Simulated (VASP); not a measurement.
# Na3Cl (Pm) in VASP: single point with PBEsol

Aim: the single point of Na3Cl with PBEsol.

All numbers are computed with VASP 6.6.1; they aren't measurements. Logs are shortened: lines on timing, memory, paths and dates and some standing lists are left out, and cuts for length are marked.

### 1 The cell of the first run

The structure is monoclinic, space group Pm (No. 6). Conventional cell: a = 3.561 Å, b = 3.657 Å, c = 9.251 Å, α = 90.00°, β = 91.89°, γ = 90.00°. Na (site symmetry m) has 12 Na at 3.56 to 4.02 Å and 2 Cl at 4.55 to 4.70 Å within 4.8 Å. Na (site symmetry m) has 4 Cl at 2.93 to 3.22 Å and 9 Na at 3.39 to 3.85 Å within 3.9 Å. Within 4.1 Å of Na (site symmetry m) lie 4 Cl at 3.05 to 3.06 Å and 9 Na at 3.39 to 4.02 Å. Cl (site symmetry m) has 8 Na at 2.93 to 3.22 Å and 4 Cl at 3.56 to 3.66 Å within 3.9 Å.

### 2 Single point, PBEsol (strained and its atoms moved)

Contents of INCAR:

```
SYSTEM = Na3Cl
PREC = Accurate
ENCUT = 520
EDIFF = 1E-6
ISMEAR = 0
SIGMA = 0.1
LREAL = .FALSE.
LASPH = .TRUE.
NELM = 100
ALGO = Normal
ISIF = 2
LWAVE = .FALSE.
LCHARG = .FALSE.
GGA = PS
NBANDS = 22
```

Contents of KPOINTS:

```
Automatic mesh
0
G
  10 10 4
  0 0 0
```

Contents of POSCAR:

```
Na3Cl
1.0
    3.5600494633      0.0000000000      0.0573515490
    0.0000000000      3.6569369737      0.0000000000
    0.1560605780      0.0000000000      9.2499808386
Na Cl
3 1
Direct
    0.0097765745      0.0000000000      0.5070752788
    0.4665960461      0.5000000000      0.8142238944
    0.5019284621      0.5000000000      0.1801358488
    0.0216989173      0.0000000000     -0.0014350221
```

Potentials or basis: VASP PAW PBE potentials, release 64 (Na_pv, Cl).

Run with:

```console
cat potpaw_PBE.64/Na_pv/POTCAR potpaw_PBE.64/Cl/POTCAR > POTCAR
mpirun -np 1 vasp_std > vasp.out
```

OUTCAR:

```text
SYSTEM = Na3Cl
   PREC = Accurate
   ENCUT = 520
   EDIFF = 1E-6
   ISMEAR = 0
   LREAL = .FALSE.
   LASPH = .TRUE.
   NELM = 100
   ISIF = 2
   GGA = PS

 ion  position               nearest neighbor table
   1  0.010  0.000  0.507-
   2  0.467  0.500  0.814-
   3  0.502  0.500  0.180-
   4  0.022  0.000  0.999-

  LATTYP: Found a simple monoclinic cell.
 ALAT       =     3.5605113932
 B/A-ratio  =     1.0270819469
 C/A-ratio  =     2.5983057508
 COS(beta)  =    -0.0329722394

  Lattice vectors:

 A1 = (   3.5600494633,   0.0000000000,   0.0573515490)
 A2 = (   0.0000000000,  -3.6569369737,   0.0000000000)
 A3 = (  -0.1560605780,   0.0000000000,  -9.2499808386)

Analysis of symmetry for initial positions (statically):
=====================================================================
 Subroutine PRICEL returns:
 Original cell was already a primitive cell.

 Routine SETGRP: Setting up the symmetry group for a
 simple monoclinic supercell.

 Subroutine GETGRP returns: Found  2 space group operations
 (whereof  2 operations were pure point group operations)
 out of a pool of  4 trial point group operations.

The static configuration has the point symmetry C_1h.

Analysis of symmetry for dynamics (positions and initial velocities):
=====================================================================
 Subroutine PRICEL returns:
 Original cell was already a primitive cell.

 Routine SETGRP: Setting up the symmetry group for a
 simple monoclinic supercell.

 Subroutine GETGRP returns: Found  2 space group operations
 (whereof  2 operations were pure point group operations)
 out of a pool of  4 trial point group operations.

The dynamic configuration has the point symmetry C_1h.

 Subroutine INISYM returns: Found  2 space group operations
 (whereof  2 operations are pure point group operations),
 and found     1 'primitive' translations

----------------------------------------------------------------------------------------

                                     Primitive cell

  volume of cell :     120.3916

  direct lattice vectors                    reciprocal lattice vectors
     3.560049463  0.000000000  0.057351549     0.280971340  0.000000000 -0.004740394
     0.000000000  3.656936974  0.000000000     0.000000000  0.273452894  0.000000000
     0.156060578  0.000000000  9.249980839    -0.001742073  0.000000000  0.108137723

  length of vectors
     3.560511393  3.656936974  9.251297229     0.281011326  0.273452894  0.108151755

  position of ions in fractional coordinates (direct lattice)
     0.009776575  0.000000000  0.507075279
     0.466596046  0.500000000  0.814223894
     0.501928462  0.500000000  0.180135849
     0.021698917  0.000000000  0.998564978

  ion indices of the primitive-cell ions
   primitive index   ion index
                 1           1
                 2           2
                 3           3
                 4           4

----------------------------------------------------------------------------------------

 KPOINTS: Automatic mesh

Automatic generation of k-mesh.
 Grid dimensions read from file:
 generate k-points for:   10   10    4

 Generating k-lattice:

  Cartesian coordinates                     Fractional coordinates (reciprocal lattice)
     0.028097134  0.000000000 -0.000474039     0.100000000  0.000000000  0.000000000
     0.000000000  0.027345289  0.000000000     0.000000000  0.100000000  0.000000000
    -0.000435518  0.000000000  0.027034431     0.000000000  0.000000000  0.250000000

  Length of vectors
     0.028101133  0.027345289  0.027037939

  Shift w.r.t. Gamma in fractional coordinates (k-lattice)
     0.000000000  0.000000000  0.000000000

 Subroutine IBZKPT returns following result:
 ===========================================

 Found    132 irreducible k-points:

 Following reciprocal coordinates:
            Coordinates               Weight
  0.000000  0.000000  0.000000      1.000000
  0.100000  0.000000  0.000000      2.000000
  0.200000  0.000000  0.000000      2.000000
  0.300000  0.000000  0.000000      2.000000
  0.400000  0.000000  0.000000      2.000000
  0.500000  0.000000 -0.000000      1.000000
[... 16 lines left out ...]
  0.400000  0.300000  0.000000      4.000000
  0.500000  0.300000 -0.000000      2.000000
 [... further k-points ...]
   k-points           NKPTS =    132   k-points in BZ     NKDIM =    132   number of bands    NBANDS=     22
   number of dos      NEDOS =    301   number of ions     NIONS =      4
   total plane-waves  NPLWV =  54880
   dimension x,y,z NGX =    28 NGY =   28 NGZ =   70
   dimension x,y,z NGXF=    56 NGYF=   56 NGZF=  140
   ions per type =               3   1
   NGX,Y,Z   is equivalent  to a cutoff of  13.07, 12.73, 12.58 a.u.
   NGXF,Y,Z  is equivalent  to a cutoff of  26.15, 25.46, 25.16 a.u.
 SYSTEM =  Na3Cl
   PREC   = accura    normal or accurate (medium, high low for compatibility)
   ISTART =      0    job   : 0-new  1-cont  2-samecut
   ICHARG =      2    charge: 1-file 2-atom 10-const
   ISPIN  =      1    spin polarized calculation?
   LNONCOLLINEAR =      F non collinear calculations
   LSORBIT =      F    spin-orbit coupling
   LASPH  =      T    aspherical Exc in radial PAW
   ENCUT  =  520.0 eV  38.22 Ry    6.18 a.u.   6.62  6.80 17.20*2*pi/ulx,y,z
   NELM   =    100;   NELMIN=  2; NELMDL= -5     # of ELM steps
   EDIFF  = 0.1E-05   stopping-criterion for ELM
   LREAL  =      F    real-space projection
   EDIFFG = 0.1E-04   stopping-criterion for IOM
   NSW    =      0    number of steps for IOM
   IBRION =     -1    ionic relax: 0-MD 1-quasi-New 2-CG
   NFREE  =      0    steps in history (QN), initial steepest desc. (CG)
   ISIF   =      2    stress and relaxation
   ISYM   =      2    0-nonsym 1-usesym 2-fastsym
   POTIM  = 0.5000    time-step for ionic-motion
   TEBEG  =    0.0;   TEEND  =   0.0 temperature during run
   PSTRESS=    0.0 pullay stress
   NELECT =      28.0000    total number of electrons
   NUPDOWN=      -1.0000    fix difference up-down
   EMIN   =  10.00;   EMAX   =-10.00  energy-range for DOS
   EFERMI =   0.00;   METHOD = LEGACY
   ISMEAR =     0;   SIGMA  =   0.10  broadening in eV -4-tet -1-fermi 0-gaus
   EFERMI_NEDOS =   21; number of points for ismear=-14 and -15
   IALGO  =     38    algorithm
   IMIX   =      4    mixing-type and parameters
     AMIX     =   0.40;   BMIX     =  1.00
     AMIX_MAG =   1.60;   BMIX_MAG =  1.00
  volume/ion in A,a.u.               =      30.10       203.11
  Fermi-wavevector in a.u.,A,eV,Ry     =   1.006766  1.902513 13.790576  1.013579
  Thomas-Fermi vector in A             =   2.139529
   LORBIT       =      0    0 simple, 1 ext, 2 COOP (PROOUT), +10 PAW based schemes
   GGA     = PS    functional components
   LHFCALC =     F    Hartree Fock is set to
   AEXX    =    0.0000 exact exchange contribution
   IVDW    =     0    specifies the selected vdW correction
   LEPSILON=     F    determine dielectric tensor
   LRPA    =     F    only Hartree local field effects (RPA)
 non-spin polarized calculation
 Gauss-broadening in eV      SIGMA  =   0.10
  energy-cutoff  :      520.00
  volume of cell :      120.39
 maximum number of plane-waves:      3266
   NGX = 13   NGY = 13   NGZ = 35

 number of electron      28.0000015 magnetization

 Free energy of the ion-electron system (eV)
  ---------------------------------------------------
  ext. energy  EPLUGINS =         0.00000000
  ---------------------------------------------------
  free energy    TOTEN  =        -9.27456930 eV

  energy without entropy =       -9.26832576  energy(sigma->0) =       -9.27144753

 E-fermi :   1.6066     XC(G=0):  -7.1790

 val. band max:        1.5713485346   @ k =   0.5000   0.0000   0.5000
 cond. band min:       1.6085076444   @ k =   0.0000   0.5000   0.0000
 fundamental gap:      0.0371591098
 Fermi energy:         1.6066300254

 k-point     1 :       0.0000    0.0000    0.0000
  band No.  band energies     occupation
      1     -23.6999      2.00000
      2     -23.6886      2.00000
      3     -23.6871      2.00000
      4     -23.6441      2.00000
      5     -23.6323      2.00000
      6     -23.6311      2.00000
[... 14 lines left out ...]
     21       9.6059      0.00000
     22       9.6888      0.00000

 k-point     2 :       0.1000    0.0000    0.0000
  band No.  band energies     occupation
      1     -23.6995      2.00000
      2     -23.6917      2.00000
      3     -23.6868      2.00000
      4     -23.6453      2.00000
      5     -23.6326      2.00000
      6     -23.6320      2.00000
[... 14 lines left out ...]
     21       8.6803      0.00000
     22       9.6938      0.00000

 k-point     3 :       0.2000    0.0000    0.0000
  band No.  band energies     occupation
      1     -23.7003      2.00000
      2     -23.6978      2.00000
      3     -23.6861      2.00000
      4     -23.6503      2.00000
      5     -23.6346      2.00000
      6     -23.6313      2.00000
[... 14 lines left out ...]
     21       7.9778      0.00000
     22       9.9310      0.00000

 k-point     4 :       0.3000    0.0000    0.0000
  band No.  band energies     occupation
      1     -23.7099      2.00000
      2     -23.6968      2.00000
      3     -23.6852      2.00000
      4     -23.6588      2.00000
      5     -23.6349      2.00000
      6     -23.6304      2.00000
[... 14 lines left out ...]
     21       7.8089      0.00000
     22      10.0485      0.00000

 k-point     5 :       0.4000    0.0000    0.0000
  band No.  band energies     occupation
      1     -23.7178      2.00000
      2     -23.6956      2.00000
      3     -23.6844      2.00000
      4     -23.6663      2.00000
      5     -23.6344      2.00000
      6     -23.6296      2.00000
[... 417 lines left out ...]
 k-point    22 :       0.3000    0.3000    0.0000
  band No.  band energies     occupation
      1     -23.7076      2.00000
      2     -23.7008      2.00000
      3     -23.6946      2.00000
      4     -23.6568      2.00000
      5     -23.6462      2.00000
      6     -23.6328      2.00000
[... 14 lines left out ...]
     21       7.0179      0.00000
     22       7.8489      0.00000

 k-point    23 :       0.4000    0.3000    0.0000
  band No.  band energies     occupation
      1     -23.7153      2.00000
      2     -23.6997      2.00000
      3     -23.6937      2.00000
      4     -23.6639      2.00000
      5     -23.6452      2.00000
      6     -23.6325      2.00000
[... 14 lines left out ...]
     21       7.1187      0.00000
     22       7.5957      0.00000

 k-point    24 :       0.5000    0.3000   -0.0000
  band No.  band energies     occupation
      1     -23.7182      2.00000
      2     -23.6993      2.00000
      3     -23.6933      2.00000
      4     -23.6667      2.00000
      5     -23.6448      2.00000
      6     -23.6323      2.00000
[... 14 lines left out ...]
     21       7.3107      0.00000
     22       7.4741      0.00000

 [... further k-points ...]

------------------------ aborting loop because EDIFF is reached ----------------------------------------

  FORCE on cell =-STRESS in cart. coord.  units (eV):
  Direction    XX          YY          ZZ          XY          YZ          ZX
  --------------------------------------------------------------------------------------
  -------------------------------------------------------------------------------------
  Total       -0.4137643     -0.9836859      0.0232222      0.0000000      0.0000000     -0.0417886
  in kB       -5.5063941    -13.0909373      0.3090420      0.0000000      0.0000000     -0.5561248
  external PRESSURE =      -6.0960965 kB  Pullay stress =       0.0000000 kB

 VOLUME and BASIS-vectors are now :
 -----------------------------------------------------------------------------
  energy-cutoff  :      520.00
  volume of cell :      120.39
      direct lattice vectors                 reciprocal lattice vectors
     3.560049463  0.000000000  0.057351549     0.280971340  0.000000000 -0.004740394
     0.000000000  3.656936974  0.000000000     0.000000000  0.273452894  0.000000000
     0.156060578  0.000000000  9.249980839    -0.001742073  0.000000000  0.108137723

 POSITION                                       TOTAL-FORCE (eV/Angst)
 -----------------------------------------------------------------------------------
      0.11394      0.00000      4.69100        -0.017765      0.000000     -0.065739
      1.78817      1.82847      7.55832         0.023636      0.000000      0.110466
      1.81500      1.82847      1.69504         0.021735      0.000000     -0.089704
      0.23309      0.00000      9.23795        -0.027605      0.000000      0.044976
 -----------------------------------------------------------------------------------
    total drift:                               -0.000213      0.000000     -0.000160

  FREE ENERGIE OF THE ION-ELECTRON SYSTEM (eV)
  ---------------------------------------------------
  free  energy   TOTEN  =        -9.2745692998 eV

  energy  without entropy=       -9.2683257580  energy(sigma->0) =       -9.27144753
```

It took 2.2 min on 1 thread of AMD EPYC 9R45 (Zen 5), shared host; peak memory 0.37 GiB.

Results:

| Property | Result |
| --- | --- |
| Free energy | -9.2746 eV |
| Pressure | -0.6 GPa |
| Largest force | 0.113 eV/Å |
| Band gap on the k mesh | zero (bands 14 and 15 overlap by 3.66 eV) |

Forces on the atoms (eV/Å):
```
Na  -0.018  0.000 -0.066
Na   0.024  0.000  0.110
Na   0.022  0.000 -0.090
Cl  -0.028  0.000  0.045
```

Levels at points of the mesh, in eV from the Fermi level:
| k point | band 10 | band 11 | band 12 | band 13 | band 14 | band 15 | band 16 | band 17 | band 18 | band 19 |
| --- | --- | --- | --- | --- | --- | --- | --- | --- | --- | --- |
| (0.00, 0.00, 0.00) | -16.70 | -5.56 | -4.20 | -3.99 | -2.82 | -0.49 | 0.77 | 3.54 | 5.25 | 5.87 |
| (0.50, 0.00, 0.00) | -16.42 | -6.10 | -4.97 | -3.96 | 0.14 | 0.19 | 1.26 | 2.06 | 3.74 | 4.60 |
| (0.00, 0.50, 0.00) | -16.47 | -6.11 | -5.03 | -3.80 | 0.00 | 0.05 | 1.09 | 1.97 | 3.76 | 4.40 |
| (0.50, 0.50, 0.00) | -16.23 | -5.63 | -5.56 | -4.66 | 2.13 | 2.62 | 2.63 | 3.09 | 3.15 | 3.35 |
| (0.00, 0.00, 0.50) | -16.70 | -5.58 | -4.20 | -3.99 | -2.44 | -1.45 | 2.15 | 2.76 | 5.27 | 5.83 |
| (0.50, 0.00, 0.50) | -16.42 | -6.10 | -4.98 | -3.96 | -0.04 | 0.52 | 1.27 | 1.93 | 3.25 | 4.96 |
| (0.00, 0.50, 0.50) | -16.47 | -6.11 | -5.04 | -3.80 | -0.18 | 0.38 | 1.18 | 1.75 | 3.10 | 5.13 |
| (0.50, 0.50, 0.50) | -16.23 | -5.63 | -5.56 | -4.66 | 2.21 | 2.34 | 2.43 | 2.90 | 3.85 | 3.97 |

Caveat: the cell differs from its parent crystal (strained and its atoms moved); the PAW data sets were made with another functional, which shifts forces and pressure a little.

The gap in the log of VASP goes by the Fermi energy; the results here count the filled bands.